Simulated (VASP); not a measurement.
A run of VASP 6.6.1 is set up as follows.

Contents of INCAR:

```
SYSTEM = Si3N2
PREC = Accurate
ENCUT = 600
EDIFF = 1E-6
ISMEAR = 0
SIGMA = 0.2
LREAL = .FALSE.
LASPH = .TRUE.
NELM = 120
ALGO = Normal
ISIF = 2
LWAVE = .FALSE.
LCHARG = .FALSE.
GGA = PE
NBANDS = 33
GGA_COMPAT = .FALSE.
```

File KPOINTS:

```
regular mesh
0
G
  4 4 4
  0 0 0
```

Contents of POSCAR:

```
Si3N2
1.0
   -3.6869933285      3.6869933285      3.6869933285
    3.6869933285     -3.6869933285      3.6869933285
    3.6869933285      3.6869933285     -3.6869933285
Si N
6 4
Direct
    0.0000000000      0.2753957051      0.2753957051
    0.0000000000      0.7246042949      0.7246042949
    0.2753957051      0.0000000000      0.2753957051
    0.7246042949      0.0000000000      0.7246042949
    0.2753957051      0.2753957051      0.0000000000
    0.7246042949      0.7246042949      0.0000000000
    0.0000000000      0.5000000000      0.5000000000
    0.5000000000      0.0000000000      0.5000000000
    0.5000000000      0.5000000000      0.0000000000
    0.0000000000      0.0000000000      0.0000000000
```

Potentials or basis: VASP PAW PBE potentials, release 64 (Si, N).

The run is started by

```bash
$ cat potpaw_PBE.64/Si/POTCAR potpaw_PBE.64/N/POTCAR > POTCAR
$ mpirun -np 1 vasp_std > vasp.out
```

Estimate the largest force.

0.032 eV/Å.

What does it give for the pressure?

0.5 GPa.

Forces on the atoms (eV/Å):
```
Si   0.032  0.000  0.000
Si  -0.032  0.000  0.000
Si   0.000  0.032  0.000
Si   0.000 -0.032  0.000
Si   0.000  0.000  0.032
Si   0.000  0.000 -0.032
N    0.000  0.000  0.000
N    0.000  0.000  0.000
N    0.000  0.000  0.000
N    0.000  0.000  0.000
```

Timing: the PBE single point behind this (10 atoms in its input) needed 81 s (wall time) on one MPI rank of Intel Xeon (Emerald Rapids). The host was shared with other jobs.
